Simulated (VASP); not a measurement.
# KSr3 (Fm-3m) in VASP: single point with LDA

Aim: the single point of KSr3 with LDA.

All numbers are computed with VASP 6.6.1; they aren't measurements. Logs are shortened: lines on timing, memory, paths and dates and some standing lists are left out, and cuts for length are marked.

## 1. The cell of the first run

The structure is cubic, space group Fm-3m (No. 225). Conventional cell: a = 9.791 Å, b = 9.791 Å, c = 9.791 Å, α = 90.00°, β = 90.00°, γ = 90.00°. K (site symmetry m-3m) has 14 Sr at 4.24 to 4.90 Å within 5.6 Å. Within 5.6 Å of Sr (site symmetry -43m) lie 4 K at 4.24 Å and 10 Sr at 4.24 to 4.90 Å. Within 5.6 Å of Sr (site symmetry m-3m) lie 8 Sr at 4.24 Å and 6 K at 4.90 Å.

## 2. Single point, LDA

Contents of INCAR:

```
SYSTEM = KSr3
  PREC = Accurate
  ENCUT = 500
  EDIFF = 1E-6
  ISMEAR = -1
  SIGMA = 0.1
  LREAL = .FALSE.
  LASPH = .TRUE.
  NELM = 120
  ALGO = Normal
  ISIF = 2
  LWAVE = .FALSE.
  LCHARG = .FALSE.
  GGA = CA
  NBANDS = 28
  GGA_COMPAT = .FALSE.
```

Contents of KPOINTS:

```
regular mesh
0
G
  5 5 5
  0 0 0
```

Contents of POSCAR:

```
KSr3
1.0
    0.0000000000      4.8953310000      4.8953310000
    4.8953310000      0.0000000000      4.8953310000
    4.8953310000      4.8953310000      0.0000000000
K Sr
1 3
Direct
    0.0000000000      0.0000000000      0.0000000000
    0.2500000000      0.2500000000      0.2500000000
    0.7500000000      0.7500000000      0.7500000000
    0.5000000000      0.5000000000      0.5000000000
```

Potentials or basis: VASP PAW LDA potentials, release 64 (K_sv, Sr_sv).

Launch:

```
cat potpaw_LDA.64/K_sv/POTCAR potpaw_LDA.64/Sr_sv/POTCAR > POTCAR
mpirun -np 1 vasp_std > vasp.out
```

OUTCAR:

```text
SYSTEM = KSr3
   PREC = Accurate
   ENCUT = 500
   EDIFF = 1E-6
   ISMEAR = -1
   LREAL = .FALSE.
   LASPH = .TRUE.
   NELM = 120
   ISIF = 2
   GGA = CA

 ion  position               nearest neighbor table
   1  0.000  0.000  0.000-   2 4.24   3 4.24   3 4.24   3 4.24   3 4.24   2 4.24   2 4.24   2 4.24

   2  0.250  0.250  0.250-   1 4.24   4 4.24   1 4.24   1 4.24   1 4.24   4 4.24   4 4.24   4 4.24
                             3 4.90   3 4.90   3 4.90   3 4.90   3 4.90   3 4.90
   3  0.750  0.750  0.750-   1 4.24   4 4.24   4 4.24   4 4.24   4 4.24   1 4.24   1 4.24   1 4.24
                             2 4.90   2 4.90   2 4.90   2 4.90   2 4.90   2 4.90
   4  0.500  0.500  0.500-   2 4.24   3 4.24   2 4.24   2 4.24   2 4.24   3 4.24   3 4.24   3 4.24

  LATTYP: Found a face centered cubic cell.
 ALAT       =     9.7906620000

  Lattice vectors:

 A1 = (   0.0000000000,   4.8953310000,   4.8953310000)
 A2 = (   4.8953310000,   0.0000000000,   4.8953310000)
 A3 = (   4.8953310000,   4.8953310000,   0.0000000000)

Analysis of symmetry for initial positions (statically):
=====================================================================
 Subroutine PRICEL returns:
 Original cell was already a primitive cell.

 Routine SETGRP: Setting up the symmetry group for a
 face centered cubic supercell.

 Subroutine GETGRP returns: Found 48 space group operations
 (whereof 48 operations were pure point group operations)
 out of a pool of 48 trial point group operations.

The static configuration has the point symmetry O_h .

Analysis of symmetry for dynamics (positions and initial velocities):
=====================================================================
 Subroutine PRICEL returns:
 Original cell was already a primitive cell.

 Routine SETGRP: Setting up the symmetry group for a
 face centered cubic supercell.

 Subroutine GETGRP returns: Found 48 space group operations
 (whereof 48 operations were pure point group operations)
 out of a pool of 48 trial point group operations.

The dynamic configuration has the point symmetry O_h .

 Subroutine INISYM returns: Found 48 space group operations
 (whereof 48 operations are pure point group operations),
 and found     1 'primitive' translations

----------------------------------------------------------------------------------------

                                     Primitive cell

  volume of cell :     234.6260

  direct lattice vectors                    reciprocal lattice vectors
     0.000000000  4.895331000  4.895331000    -0.102138139  0.102138139  0.102138139
     4.895331000  0.000000000  4.895331000     0.102138139 -0.102138139  0.102138139
     4.895331000  4.895331000  0.000000000     0.102138139  0.102138139 -0.102138139

  length of vectors
     6.923043493  6.923043493  6.923043493     0.176908447  0.176908447  0.176908447

  position of ions in fractional coordinates (direct lattice)
     0.000000000  0.000000000  0.000000000
     0.250000000  0.250000000  0.250000000
     0.750000000  0.750000000  0.750000000
     0.500000000  0.500000000  0.500000000

  ion indices of the primitive-cell ions
   primitive index   ion index
                 1           1
                 2           2
                 3           3
                 4           4

----------------------------------------------------------------------------------------

 KPOINTS: regular mesh

Automatic generation of k-mesh.
 Grid dimensions read from file:
 generate k-points for:    5    5    5

 Generating k-lattice:

  Cartesian coordinates                     Fractional coordinates (reciprocal lattice)
    -0.020427628  0.020427628  0.020427628     0.200000000  0.000000000  0.000000000
     0.020427628 -0.020427628  0.020427628     0.000000000  0.200000000  0.000000000
     0.020427628  0.020427628 -0.020427628     0.000000000  0.000000000  0.200000000

  Length of vectors
     0.035381689  0.035381689  0.035381689

  Shift w.r.t. Gamma in fractional coordinates (k-lattice)
     0.000000000  0.000000000  0.000000000

 Subroutine IBZKPT returns following result:
 ===========================================

 Found     10 irreducible k-points:

 Following reciprocal coordinates:
            Coordinates               Weight
  0.000000  0.000000  0.000000      1.000000
  0.200000  0.000000  0.000000      8.000000
  0.400000  0.000000  0.000000      8.000000
  0.200000  0.200000  0.000000      6.000000
  0.400000  0.200000  0.000000     24.000000
 -0.400000  0.200000  0.000000     24.000000
 -0.200000  0.200000  0.000000     12.000000
  0.400000  0.400000  0.000000      6.000000
 -0.400000  0.400000  0.000000     12.000000
 -0.400000  0.400000  0.200000     24.000000
   k-points           NKPTS =     10   k-points in BZ     NKDIM =     10   number of bands    NBANDS=     28
   number of dos      NEDOS =    301   number of ions     NIONS =      4
   total plane-waves  NPLWV = 125000
   dimension x,y,z NGX =    50 NGY =   50 NGZ =   50
   dimension x,y,z NGXF=   100 NGYF=  100 NGZF=  100
   ions per type =               1   3
   NGX,Y,Z   is equivalent  to a cutoff of  12.01, 12.01, 12.01 a.u.
   NGXF,Y,Z  is equivalent  to a cutoff of  24.01, 24.01, 24.01 a.u.
 SYSTEM =  KSr3
   PREC   = accura    normal or accurate (medium, high low for compatibility)
   ISTART =      0    job   : 0-new  1-cont  2-samecut
   ICHARG =      2    charge: 1-file 2-atom 10-const
   ISPIN  =      1    spin polarized calculation?
   LNONCOLLINEAR =      F non collinear calculations
   LSORBIT =      F    spin-orbit coupling
   LASPH  =      T    aspherical Exc in radial PAW
   ENCUT  =  500.0 eV  36.75 Ry    6.06 a.u.  12.62 12.62 12.62*2*pi/ulx,y,z
   NELM   =    120;   NELMIN=  2; NELMDL= -5     # of ELM steps
   EDIFF  = 0.1E-05   stopping-criterion for ELM
   LREAL  =      F    real-space projection
   EDIFFG = 0.1E-04   stopping-criterion for IOM
   NSW    =      0    number of steps for IOM
   IBRION =     -1    ionic relax: 0-MD 1-quasi-New 2-CG
   NFREE  =      0    steps in history (QN), initial steepest desc. (CG)
   ISIF   =      2    stress and relaxation
   ISYM   =      2    0-nonsym 1-usesym 2-fastsym
   POTIM  = 0.5000    time-step for ionic-motion
   TEBEG  =    0.0;   TEEND  =   0.0 temperature during run
   PSTRESS=    0.0 pullay stress
   NELECT =      39.0000    total number of electrons
   NUPDOWN=      -1.0000    fix difference up-down
   EMIN   =  10.00;   EMAX   =-10.00  energy-range for DOS
   EFERMI =   0.00;   METHOD = LEGACY
   ISMEAR =    -1;   SIGMA  =   0.10  broadening in eV -4-tet -1-fermi 0-gaus
   EFERMI_NEDOS =   21; number of points for ismear=-14 and -15
   IALGO  =     38    algorithm
   IMIX   =      4    mixing-type and parameters
     AMIX     =   0.40;   BMIX     =  1.00
     AMIX_MAG =   1.60;   BMIX_MAG =  1.00
  volume/ion in A,a.u.               =      58.66       395.83
  Fermi-wavevector in a.u.,A,eV,Ry     =   0.900128  1.700995 11.023856  0.810231
  Thomas-Fermi vector in A             =   2.023047
   LORBIT       =      0    0 simple, 1 ext, 2 COOP (PROOUT), +10 PAW based schemes
   GGA     = CA    functional components
   LHFCALC =     F    Hartree Fock is set to
   AEXX    =    0.0000 exact exchange contribution
   IVDW    =     0    specifies the selected vdW correction
   LEPSILON=     F    determine dielectric tensor
   LRPA    =     F    only Hartree local field effects (RPA)
 non-spin polarized calculation
  energy-cutoff  :      500.00
  volume of cell :      234.63
 maximum number of plane-waves:      5977
   NGX = 25   NGY = 25   NGZ = 25

 number of electron      39.0000001 magnetization

 Free energy of the ion-electron system (eV)
  ---------------------------------------------------
  ext. energy  EPLUGINS =         0.00000000
  ---------------------------------------------------
  free energy    TOTEN  =        -6.39113673 eV

  energy without entropy =       -6.25842055  energy(sigma->0) =       -6.32477864

 E-fermi :   0.9146     XC(G=0):  -7.1555

 val. band max:        0.8747817612   @ k =   0.2000   0.2000   0.0000
 cond. band min:       0.9655350103   @ k =   0.2000   0.2000   0.0000
 fundamental gap:      0.0907532491
 Fermi energy:         0.9145620644

 k-point     1 :       0.0000    0.0000    0.0000
  band No.  band energies     occupation
      1     -35.8720      2.00000
      2     -35.8697      2.00000
      3     -35.7234      2.00000
      4     -30.0924      2.00000
      5     -17.9431      2.00000
      6     -17.9431      2.00000
[... 20 lines left out ...]
     27       3.5293      0.00000
     28       3.5293      0.00000

 k-point     2 :       0.2000    0.0000    0.0000
  band No.  band energies     occupation
      1     -35.8717      2.00000
      2     -35.8699      2.00000
      3     -35.7235      2.00000
      4     -30.0924      2.00000
      5     -17.9489      2.00000
      6     -17.9456      2.00000
[... 20 lines left out ...]
     27       3.2976      0.00000
     28       3.2976      0.00000

 k-point     3 :       0.4000    0.0000    0.0000
  band No.  band energies     occupation
      1     -35.8711      2.00000
      2     -35.8704      2.00000
      3     -35.7236      2.00000
      4     -30.0924      2.00000
      5     -17.9487      2.00000
      6     -17.9487      2.00000
[... 20 lines left out ...]
     27       2.7673      0.00000
     28       2.7673      0.00000

 k-point     4 :       0.2000    0.2000    0.0000
  band No.  band energies     occupation
      1     -35.8716      2.00000
      2     -35.8700      2.00000
      3     -35.7235      2.00000
      4     -30.0924      2.00000
      5     -17.9532      2.00000
      6     -17.9532      2.00000
[... 144 lines left out ...]
     27       2.9785      0.00000
     28       2.9785      0.00000

 k-point     9 :      -0.4000    0.4000    0.0000
  band No.  band energies     occupation
      1     -35.8709      2.00000
      2     -35.8705      2.00000
      3     -35.7238      2.00000
      4     -30.0924      2.00000
      5     -17.9621      2.00000
      6     -17.9613      2.00000
[... 20 lines left out ...]
     27       2.7530      0.00000
     28       3.2648      0.00000

 k-point    10 :      -0.4000    0.4000    0.2000
  band No.  band energies     occupation
      1     -35.8709      2.00000
      2     -35.8705      2.00000
      3     -35.7237      2.00000
      4     -30.0924      2.00000
      5     -17.9633      2.00000
      6     -17.9504      2.00000
[... 20 lines left out ...]
     27       2.7560      0.00000
     28       3.1825      0.00000

------------------------ aborting loop because EDIFF is reached ----------------------------------------

  FORCE on cell =-STRESS in cart. coord.  units (eV):
  Direction    XX          YY          ZZ          XY          YZ          ZX
  --------------------------------------------------------------------------------------
  -------------------------------------------------------------------------------------
  Total       -1.6297760     -1.6297760     -1.6297760     -0.0000000     -0.0000000      0.0000000
  in kB      -11.1291586    -11.1291586    -11.1291586     -0.0000000     -0.0000000      0.0000000
  external PRESSURE =     -11.1291586 kB  Pullay stress =       0.0000000 kB

 VOLUME and BASIS-vectors are now :
 -----------------------------------------------------------------------------
  energy-cutoff  :      500.00
  volume of cell :      234.63
      direct lattice vectors                 reciprocal lattice vectors
     0.000000000  4.895331000  4.895331000    -0.102138139  0.102138139  0.102138139
     4.895331000  0.000000000  4.895331000     0.102138139 -0.102138139  0.102138139
     4.895331000  4.895331000  0.000000000     0.102138139  0.102138139 -0.102138139

 POSITION                                       TOTAL-FORCE (eV/Angst)
 -----------------------------------------------------------------------------------
      0.00000      0.00000      0.00000         0.000000      0.000000     -0.000000
      2.44767      2.44767      2.44767        -0.000000     -0.000000     -0.000000
      7.34300      7.34300      7.34300         0.000000      0.000000      0.000000
      4.89533      4.89533      4.89533         0.000000      0.000000     -0.000000
 -----------------------------------------------------------------------------------
    total drift:                               -0.000000     -0.000000     -0.000000

  FREE ENERGIE OF THE ION-ELECTRON SYSTEM (eV)
  ---------------------------------------------------
  free  energy   TOTEN  =        -6.3911367259 eV

  energy  without entropy=       -6.2584205497  energy(sigma->0) =       -6.32477864
```

Wall time 73 s (1 thread of Intel Xeon 8259CL, shared host); peak memory 0.29 GiB.

What came out:

```yaml
Free_energy: -6.3911 eV
Pressure: -1.1 GPa
Band_gap_on_the_k_mesh: zero (an odd number of electrons rules out a gap without spin polarisation)
```

The gap in the log of VASP goes by the Fermi energy; the results here count the filled bands.